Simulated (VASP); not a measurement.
Input of a VASP 6.6.1 run:

The input POSCAR:

```
ZrS2
1.0
   -2.5378851003      2.5378851003      5.4944268458
    2.5378851003     -2.5378851003      5.4944268458
    2.5378851003      2.5378851003     -5.4944268458
Zr S
2 4
Direct
    0.7500000000      0.2500000000      0.5000000000
    0.0000000000      0.0000000000      0.0000000000
    0.5190021936      0.0190021936      0.5000000000
    0.7690021936      0.7690021936      0.0000000000
    0.2309978064      0.2309978064      0.0000000000
    0.9809978064      0.4809978064      0.5000000000
```

INCAR.step1

```
SYSTEM = ZrS2
ALGO = Normal
EDIFF = 1E-5
ENCUT = 550
GGA = PE
GGA_COMPAT = .False.
ISMEAR = -1
LASPH = .True.
LCHARG = .False.
LREAL = .False.
LWAVE = .True.
NBANDS = 33
NELM = 120
PREC = Accurate
SIGMA = 0.03
```

Contents of INCAR.step2:

```
SYSTEM = ZrS2
ALGO = Normal
BPARAM = 11.95
CPARAM = 0.0093
EDIFF = 1E-6
ENCUT = 550
GGA_COMPAT = .False.
ISIF = 2
ISMEAR = -1
ISTART = 1
IVDW_NL = 2
LASPH = .True.
LCHARG = .True.
LELF = .True.
LMIXTAU = .True.
LREAL = .False.
LUSE_VDW = .True.
LVHAR = .True.
LWAVE = .False.
METAGGA = R2SCAN
NBANDS = 33
NELM = 120
PREC = Accurate
SIGMA = 0.03
```

The input KPOINTS:

```
k-points
0
Gamma
  8 8 8
  0 0 0
```

Potentials or basis: VASP PAW PBE potentials, release 64 (Zr_sv, S).

The run is started by

```sh
$ cat potpaw_PBE.64/Zr_sv/POTCAR potpaw_PBE.64/S/POTCAR > POTCAR
$ cp INCAR.step1 INCAR
$ mpirun -np 1 vasp_std > vasp.out
$ cp INCAR.step2 INCAR
$ mpirun -np 1 vasp_std > vasp.out
```

(1) Estimate the largest force.

(2) What does it give for the band gap on the k mesh?

(3) What does it give for the pressure?

## Answers

(1) 0.010 eV/Å.

(2) 0.56 eV (least direct gap 1.03 eV).

(3) 0.0 GPa.

Caveat: semilocal functionals underestimate gaps, and a narrow one can read as zero; the PAW data sets were made with another functional, which shifts forces and pressure a little.

Cost: the VASP run behind this (6 atoms in its input) took 29 min (wall time) on one MPI rank of virtual AMD Turin. The host was shared, so the time is rough.
